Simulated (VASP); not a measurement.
# ZrSi15C15 (a cell with a defect) in VASP: notebook, part 2 of 2

VASP 6.6.1. Earlier steps stand in the parts before.

## 4. Single point, PBE

Input file INCAR:

```
PREC     = Accurate       # precision mode
ENCUT    = 520            # plane-wave cutoff, eV
EDIFF    = 1E-6           # SCF threshold, eV
ISMEAR   = -1             # smearing method
SIGMA    = 0.01           # smearing width, eV
LREAL    = Auto         
LASPH    = True           # aspherical terms in the spheres
NELM     = 120            # most SCF steps
ALGO     = Normal         # electronic algorithm
ISIF     = 2              # what is computed and relaxed
LWAVE    = False          # write WAVECAR
LCHARG   = False          # write CHGCAR
GGA      = PE             # functional
NBANDS   = 87             # bands
GGA_COMPAT= False
```

Input file KPOINTS:

```
regular mesh
0
Gamma
  1 1 1
```

Input file POSCAR:

```
ZrSi15C15
1.0
   -4.3797050000      4.3797050000     -4.3797050000
    4.3797050000      4.3797050000      4.3797050000
    4.3797050000     -4.3797050000     -4.3797050000
Si Zr C
15 1 15
Direct
   -0.0023226450     -0.0027892290      0.6916761517
   -0.0011294140      0.2486028169      0.5013005442
   -0.0010808947      0.5014196162      0.2483692395
   -0.0063698354      0.7335162985     -0.0016619841
    0.2491053621     -0.0015912031      0.5013232626
    0.2487312502      0.5039411330      0.0005753812
    0.2518355688      0.7513573403      0.7530573406
    0.5019355185     -0.0015462229      0.2483814549
    0.5043883093      0.2482603280      0.0005377074
    0.5009959575      0.5005474113      0.7476669091
    0.5006963939      0.7468721067      0.5025473177
    0.7341162247     -0.0068318528     -0.0016864150
    0.7518573740      0.2513814287      0.7530749217
    0.7473392614      0.5002093748      0.5025361297
    0.7508426937      0.7503541905      0.2509389331
    0.2257727404      0.2252904020      0.2265434544
   -0.0010268956      0.2552702751      0.7554198285
    0.0013659596      0.5021108728      0.5021287963
   -0.0025772284      0.7523205330      0.2522568301
    0.2557209903     -0.0015368615      0.7553900320
    0.2508821941      0.2504191492      0.5199245155
    0.2500988080      0.5197618333      0.2507861831
    0.2500198073      0.7556566024     -0.0010340879
    0.5026222086      0.0009136460      0.5021371302
    0.5202288739      0.2495994593      0.2507401754
    0.5005470688      0.5000984085      0.0006260696
    0.5007442282      0.7492326538      0.7513675008
    0.7528175984     -0.0030771479      0.2522306868
    0.7561174782      0.2495508259     -0.0010456184
    0.7496646464      0.5002621181      0.7513612218
    0.7455714483      0.7450982429      0.4982473705
```

Potentials or basis: VASP PAW PBE potentials, release 64 (Si, Zr_sv, C).

Command:

```sh
cat potpaw_PBE.64/Si/POTCAR potpaw_PBE.64/Zr_sv/POTCAR potpaw_PBE.64/C/POTCAR > POTCAR
mpirun -np 1 vasp_gam > vasp.out
```

OUTCAR:

```text
PREC = Accurate
   ENCUT = 520
   EDIFF = 1E-6
   ISMEAR = -1
   LREAL = Auto
   LASPH = True
   NELM = 120
   ISIF = 2
   GGA = PE

 ion  position               nearest neighbor table
   1  0.998  0.997  0.692-  31 1.81  17 1.85  20 1.85  15 2.74   2 2.75   5 2.75  11 3.11  14 3.11
                            13 3.13   7 3.13  16 3.33
   2  0.999  0.249  0.501-  21 1.86  28 1.89  17 1.91  18 1.91   1 2.75   8 3.08  15 3.09  13 3.09
                             6 3.09   5 3.10  10 3.11  16 3.11   7 3.11  14 3.12  12 3.12   3 3.13
   3  0.999  0.501  0.248-  22 1.86  29 1.88  19 1.90  18 1.92   4 2.99   9 3.06  13 3.07   5 3.08
                            15 3.08   6 3.08  11 3.11  16 3.12   7 3.13   2 3.13  14 3.13
   4  0.994  0.734  0.998-  30 1.83  19 1.87  23 1.89  13 2.99   3 2.99   6 3.00  16 3.05  10 3.05
                            15 3.07  14 3.07   5 3.12   7 3.12
   5  0.249  0.998  0.501-  21 1.86  19 1.89  20 1.91  24 1.91   1 2.75   3 3.08  15 3.09   7 3.09
                             9 3.09   2 3.10  10 3.11  16 3.11  13 3.11  11 3.12   4 3.12   8 3.13
   6  0.249  0.504  0.001-  22 1.86  17 1.88  23 1.91  26 1.92   4 3.00   8 3.06   7 3.07  13 3.08
                             3 3.08   2 3.09  11 3.11  15 3.11  10 3.13  16 3.13
   7  0.252  0.751  0.753-  20 1.86  23 1.86  27 1.90  18 1.90  12 2.99   6 3.07   8 3.07   9 3.08
                             5 3.09  11 3.09  10 3.10   2 3.11   4 3.12  14 3.12   3 3.13   1 3.13
   8  0.502  0.998  0.248-  25 1.86  23 1.88  28 1.90  24 1.92  12 2.99   6 3.06   7 3.07   2 3.08
                            15 3.08   9 3.08  14 3.11  16 3.12  13 3.13  11 3.13   5 3.13
   9  0.504  0.248  0.001-  25 1.86  20 1.88  29 1.91  26 1.92  12 3.00   3 3.06  13 3.07   7 3.08
                             8 3.08   5 3.09  14 3.11  15 3.11  10 3.13  16 3.13
  10  0.501  0.501  0.748-  21 1.85  30 1.88  27 1.88  26 1.92  11 3.04  14 3.04  12 3.05   4 3.05
                             7 3.10  13 3.10   2 3.11   5 3.11  15 3.12   9 3.13   6 3.13  16 3.23
  11  0.501  0.747  0.503-  22 1.85  31 1.87  27 1.88  24 1.92  10 3.04  14 3.06  12 3.07   7 3.09
                            15 3.11   3 3.11   6 3.11   1 3.11   5 3.12  13 3.12   8 3.13  16 3.23
  12  0.734  0.993  0.998-  27 1.83  28 1.87  29 1.89   7 2.99   8 2.99   9 3.00  16 3.05  10 3.05
                            15 3.07  11 3.07   2 3.12  13 3.12
  13  0.752  0.251  0.753-  17 1.86  29 1.86  30 1.90  24 1.90   4 2.99   9 3.07   3 3.07   6 3.08
                             2 3.09  14 3.09  10 3.10   5 3.11  12 3.12  11 3.12   8 3.13   1 3.13
  14  0.747  0.500  0.503-  25 1.85  31 1.87  30 1.88  18 1.92  10 3.04  11 3.06   4 3.07  13 3.09
                            15 3.11   8 3.11   9 3.11   1 3.11   2 3.12   7 3.12   3 3.13  16 3.23
  15  0.751  0.750  0.251-  28 1.86  19 1.86  26 1.90  31 1.90   1 2.74   4 3.07  12 3.07   8 3.08
                             3 3.08   2 3.09   5 3.09  14 3.11  11 3.11   9 3.11   6 3.11  10 3.12
  16  0.226  0.225  0.227-  21 2.11  22 2.12  25 2.12  12 3.05   4 3.05   2 3.11   5 3.11   3 3.12
                             8 3.12   6 3.13   9 3.13  10 3.23  14 3.23  11 3.23   1 3.33
  17  0.999  0.255  0.755-   1 1.85  13 1.86   6 1.88   2 1.91
  18  0.001  0.502  0.502-   7 1.90   2 1.91   3 1.92  14 1.92
  19  0.997  0.752  0.252-  15 1.86   4 1.87   5 1.89   3 1.90
  20  0.256  0.998  0.755-   1 1.85   7 1.86   9 1.88   5 1.91
  21  0.251  0.250  0.520-  10 1.85   2 1.86   5 1.86  16 2.11
  22  0.250  0.520  0.251-  11 1.85   3 1.86   6 1.86  16 2.12
  23  0.250  0.756  0.999-   7 1.86   8 1.88   4 1.89   6 1.91
  24  0.503  0.001  0.502-  13 1.90   5 1.91   8 1.92  11 1.92
  25  0.520  0.250  0.251-  14 1.85   8 1.86   9 1.86  16 2.12
  26  0.501  0.500  0.001-  15 1.90   6 1.92   9 1.92  10 1.92
  27  0.501  0.749  0.751-  12 1.83  10 1.88  11 1.88   7 1.90
  28  0.753  0.997  0.252-  15 1.86  12 1.87   2 1.89   8 1.90
  29  0.756  0.250  0.999-  13 1.86   3 1.88  12 1.89   9 1.91
  30  0.750  0.500  0.751-   4 1.83  10 1.88  14 1.88  13 1.90
  31  0.746  0.745  0.498-   1 1.81  11 1.87  14 1.87  15 1.90

  LATTYP: Found a body centered cubic cell.
 ALAT       =     8.7594100000

  Lattice vectors:

 A1 = (  -4.3797050000,   4.3797050000,  -4.3797050000)
 A2 = (   4.3797050000,   4.3797050000,   4.3797050000)
 A3 = (   4.3797050000,  -4.3797050000,  -4.3797050000)

Analysis of symmetry for initial positions (statically):
[... 154 lines left out ...]
   LNONCOLLINEAR =      F non collinear calculations
   LSORBIT =      F    spin-orbit coupling
   LASPH  =      T    aspherical Exc in radial PAW
   ENCUT  =  520.0 eV  38.22 Ry    6.18 a.u.  14.10 14.10 14.10*2*pi/ulx,y,z
   NELM   =    120;   NELMIN=  2; NELMDL= -5     # of ELM steps
   EDIFF  = 0.1E-05   stopping-criterion for ELM
   LREAL  =      T    real-space projection
   EDIFFG = 0.1E-04   stopping-criterion for IOM
   NSW    =      0    number of steps for IOM
   IBRION =     -1    ionic relax: 0-MD 1-quasi-New 2-CG
   NFREE  =      0    steps in history (QN), initial steepest desc. (CG)
   ISIF   =      2    stress and relaxation
   ISYM   =      2    0-nonsym 1-usesym 2-fastsym
   POTIM  = 0.5000    time-step for ionic-motion
   TEBEG  =    0.0;   TEEND  =   0.0 temperature during run
   PSTRESS=    0.0 pullay stress
   NELECT =     132.0000    total number of electrons
   NUPDOWN=      -1.0000    fix difference up-down
   EMIN   =  10.00;   EMAX   =-10.00  energy-range for DOS
   EFERMI =   0.00;   METHOD = LEGACY
   ISMEAR =    -1;   SIGMA  =   0.01  broadening in eV -4-tet -1-fermi 0-gaus
   EFERMI_NEDOS =   21; number of points for ismear=-14 and -15
   IALGO  =     38    algorithm
   IMIX   =      4    mixing-type and parameters
     AMIX     =   0.40;   BMIX     =  1.00
     AMIX_MAG =   1.60;   BMIX_MAG =  1.00
  volume/ion in A,a.u.               =      10.84        73.15
  Fermi-wavevector in a.u.,A,eV,Ry     =   1.198951  2.265688 19.558137  1.437483
  Thomas-Fermi vector in A             =   2.334826
   LORBIT       =      0    0 simple, 1 ext, 2 COOP (PROOUT), +10 PAW based schemes
   GGA     = PE    functional components
   LHFCALC =     F    Hartree Fock is set to
   AEXX    =    0.0000 exact exchange contribution
   IVDW    =     0    specifies the selected vdW correction
   LEPSILON=     F    determine dielectric tensor
   LRPA    =     F    only Hartree local field effects (RPA)
 non-spin polarized calculation
  energy-cutoff  :      520.00
  volume of cell :      336.04
 maximum number of plane-waves:      4475
   NGX = 29   NGY = 29   NGZ = 29

 number of electron     131.9999995 magnetization

 Free energy of the ion-electron system (eV)
  ---------------------------------------------------
  ext. energy  EPLUGINS =         0.00000000
  ---------------------------------------------------
  free energy    TOTEN  =      -228.65647107 eV

  energy without entropy =     -228.65647107  energy(sigma->0) =     -228.65647107

 E-fermi :   9.1980     XC(G=0): -11.2968

 val. band max:        8.8955988200   @ k =   0.0000   0.0000   0.0000
 cond. band min:       9.6329616708   @ k =   0.0000   0.0000   0.0000
 fundamental gap:      0.7373628508
 Fermi energy:         9.1980152035

 k-point     1 :       0.0000    0.0000    0.0000
  band No.  band energies     occupation
      1     -39.6975      2.00000
      2     -17.9782      2.00000
      3     -17.9750      2.00000
      4     -17.7791      2.00000
      5      -7.2037      2.00000
      6      -4.7348      2.00000
[... 70 lines left out ...]
     77      12.7614      0.00000
     78      12.9825      0.00000
 [bands above 78 left out]

------------------------ aborting loop because EDIFF is reached ----------------------------------------

  FORCE on cell =-STRESS in cart. coord.  units (eV):
  Direction    XX          YY          ZZ          XY          YZ          ZX
  --------------------------------------------------------------------------------------
  -------------------------------------------------------------------------------------
  Total        9.2731373     10.8993605      9.2786363      0.4119978     -0.4193061     -3.6255380
  in kB       44.2122589     51.9657298     44.2384770      1.9643142     -1.9991582    -17.2857598
  external PRESSURE =      46.8054886 kB  Pullay stress =       0.0000000 kB

 VOLUME and BASIS-vectors are now :
 -----------------------------------------------------------------------------
  energy-cutoff  :      520.00
  volume of cell :      336.04
      direct lattice vectors                 reciprocal lattice vectors
    -4.379705000  4.379705000 -4.379705000     0.000000000  0.114162940 -0.114162940
     4.379705000  4.379705000  4.379705000     0.114162940  0.114162940  0.000000000
     4.379705000 -4.379705000 -4.379705000     0.114162940  0.000000000 -0.114162940

 POSITION                                       TOTAL-FORCE (eV/Angst)
 -----------------------------------------------------------------------------------
      3.02729      5.70768     -3.03138        -0.001559      0.012721      0.001805
     -1.09040      3.26802     -5.48150        -0.008184      0.008226     -0.002372
     -1.09112      5.48326     -3.26668        -0.009096     -0.001906     -0.008943
      3.23320      3.19197     -5.51165         0.000609      0.000046     -0.005026
      5.47738      3.26810      1.08608         0.001936      0.009006      0.011843
      1.12026      3.29396      1.11522        -0.003925     -0.009226     -0.003076
[... 23 lines left out ...]
      2.19843      2.18357     -4.38305         0.008886     -0.007302      0.006737
      2.18010      4.34652     -2.18425         0.000828     -0.002517     -0.001184
 -----------------------------------------------------------------------------------
    total drift:                                0.017953     -0.006547      0.006884

  FREE ENERGIE OF THE ION-ELECTRON SYSTEM (eV)
  ---------------------------------------------------
  free  energy   TOTEN  =      -228.6564710708 eV

  energy  without entropy=     -228.6564710708  energy(sigma->0) =     -228.65647107
```

It took 55 s on 1 thread of AMD EPYC 7R43 (Zen 3), shared host; peak memory 0.36 GiB.

What came out:

* Free energy: -228.6565 eV
* Pressure: 4.7 GPa
* Largest force: 0.044 eV/Å
* Band gap on the k mesh: 0.74 eV

Forces in eV/Å, atoms in the order of the input:
```
Si  -0.002  0.013  0.002
Si  -0.008  0.008 -0.002
Si  -0.009 -0.002 -0.009
Si   0.001  0.000 -0.005
Si   0.002  0.009  0.012
Si  -0.004 -0.009 -0.003
Si   0.001  0.004  0.004
Si   0.005 -0.001  0.011
Si   0.002 -0.011  0.002
Si  -0.004 -0.005  0.004
Si  -0.008 -0.005  0.000
Si   0.005 -0.001 -0.002
Si  -0.004  0.003  0.001
Si   0.000 -0.005  0.007
Si   0.007  0.000 -0.006
Zr  -0.015 -0.016  0.015
C   -0.006  0.002  0.008
C    0.005  0.000 -0.001
C    0.000 -0.006 -0.006
C   -0.007  0.001  0.001
C    0.023 -0.007 -0.030
C    0.029  0.029  0.015
C   -0.017 -0.003 -0.014
C   -0.002 -0.005  0.001
C   -0.011  0.021 -0.021
C   -0.001  0.005 -0.007
C   -0.012 -0.002 -0.005
C    0.011 -0.007  0.007
C    0.010 -0.001  0.014
C    0.009 -0.007  0.007
C    0.001 -0.003 -0.001
```

Stress tensor (GPa, compression positive):
```
 4.42  0.20 -1.73
 0.20  5.20 -0.20
-1.73 -0.20  4.42
```

Levels at points of the mesh, in eV from the valence-band top:
```
           k point  band 62  band 63  band 64  band 65  band 66  band 67  band 68  band 69  band 70  band 71
(0.00, 0.00, 0.00)    -1.80    -1.30    -1.28    -1.08     0.00     0.74     0.76     1.17     1.48     1.99
```

Caveat: the k points lie up to 1.01 Å⁻¹ apart.

## 5. Single point, PBE

Input file INCAR:

```
PREC = Accurate
ENCUT = 520
EDIFF = 1E-6
ISMEAR = -1
SIGMA = 0.01
LREAL = Auto
LASPH = T
NELM = 120
ALGO = Normal
ISIF = 2
LWAVE = F
LCHARG = F
GGA = PE
NBANDS = 87
GGA_COMPAT = F
```

Input file KPOINTS:

```
Automatic mesh
0
Gamma
  1 1 1
```

Input file POSCAR:

```
ZrSi15C15
1.0
   -4.3797050000      4.3797050000     -4.3797050000
    4.3797050000      4.3797050000      4.3797050000
    4.3797050000     -4.3797050000     -4.3797050000
Si Zr C
15 1 15
Direct
    0.0042741463      0.0038847365      0.7517107887
   -0.0128702732      0.2458909904      0.5009241490
    0.0014755560      0.5039942188      0.2510135957
   -0.0012944936      0.7480040322     -0.0019758180
    0.2464272137     -0.0142338354      0.5011213084
    0.2491157509      0.4953428370     -0.0032232765
    0.2497057450      0.7492978408      0.7463365683
    0.5045274739      0.0010517832      0.2510427072
    0.4958038270      0.2487104725     -0.0030339943
    0.5565032348      0.5559972647      0.8072146412
    0.4991683230      0.7542937253      0.4987982067
    0.7483775734     -0.0018867709     -0.0019758180
    0.7498837250      0.2492906486      0.7463605425
    0.7548183040      0.4987027665      0.4989300649
    0.7508296792      0.7503853570      0.2484827174
    0.2500209489      0.2496851957      0.2726616290
    0.0004319926      0.2488874251      0.7478712607
    0.0080520263      0.5016543352      0.5004061917
   -0.0039200129      0.7510401956      0.2471143604
    0.2493411086      0.0000018266      0.7481322372
   -0.0182791992     -0.0186887016     -0.0207716045
    0.2502689108      0.5200314861      0.2484947046
    0.2514149926      0.7497896548     -0.0027355724
    0.5021696667      0.0076118140      0.5004813110
    0.5205527541      0.2498650023      0.2487677823
    0.4983659858      0.4978933513      0.0011628637
    0.4943755344      0.7506521558      0.7438574059
    0.7514461590     -0.0044252981      0.2470935828
    0.7501614835      0.2508667821     -0.0027589758
    0.7513445540      0.4940515400      0.7441073086
    0.7508836782      0.7504063630      0.4987850780
```

Command:

```sh
cat potpaw_PBE.64/Si/POTCAR potpaw_PBE.64/Zr_sv/POTCAR potpaw_PBE.64/C/POTCAR > POTCAR
mpirun -np 1 vasp_gam > vasp.out
```

Wall time 68 s (1 thread of AMD EPYC 7R43 (Zen 3), shared host); peak memory 0.37 GiB.

The run converged. Its results:

* Free energy: -228.6563 eV
* Pressure: 4.7 GPa
* Largest force: 0.022 eV/Å
* Band gap on the k mesh: 0.73 eV

Forces in eV/Å, atoms in the order of the input:
```
Si   0.001  0.005 -0.001
Si   0.004 -0.009  0.006
Si  -0.006  0.004 -0.003
Si   0.019  0.008  0.006
Si  -0.013 -0.008  0.006
Si  -0.006 -0.006 -0.008
Si  -0.008  0.008  0.002
Si   0.010  0.002  0.006
Si   0.006 -0.004  0.001
Si   0.011  0.013 -0.003
Si  -0.005 -0.017 -0.002
Si  -0.008  0.009 -0.006
Si  -0.001  0.002  0.005
Si  -0.003 -0.011  0.002
Si  -0.009  0.002  0.005
Zr   0.007 -0.007 -0.009
C    0.006 -0.004 -0.009
C    0.004  0.004  0.000
C   -0.002  0.000 -0.008
C    0.000  0.000  0.005
C   -0.007 -0.014  0.002
C    0.011  0.007  0.008
C    0.003 -0.005 -0.002
C   -0.008  0.005 -0.005
C   -0.010  0.007 -0.003
C   -0.004 -0.006  0.008
C    0.008  0.001 -0.005
C    0.010  0.003  0.000
C    0.004 -0.006 -0.003
C   -0.009  0.003  0.003
C   -0.006  0.015  0.002
```

Stress tensor (GPa, compression positive):
```
 4.42 -0.20 -1.73
-0.20  5.19  0.22
-1.73  0.22  4.42
```

Levels at points of the mesh, in eV from the valence-band top:
```tsv
k point	band 64	band 65	band 66	band 67	band 68	band 69
(0.00, 0.00, 0.00)	-1.28	-1.08	0.00	0.73	0.75	1.17
```

Caveat: the k points lie up to 1.01 Å⁻¹ apart.
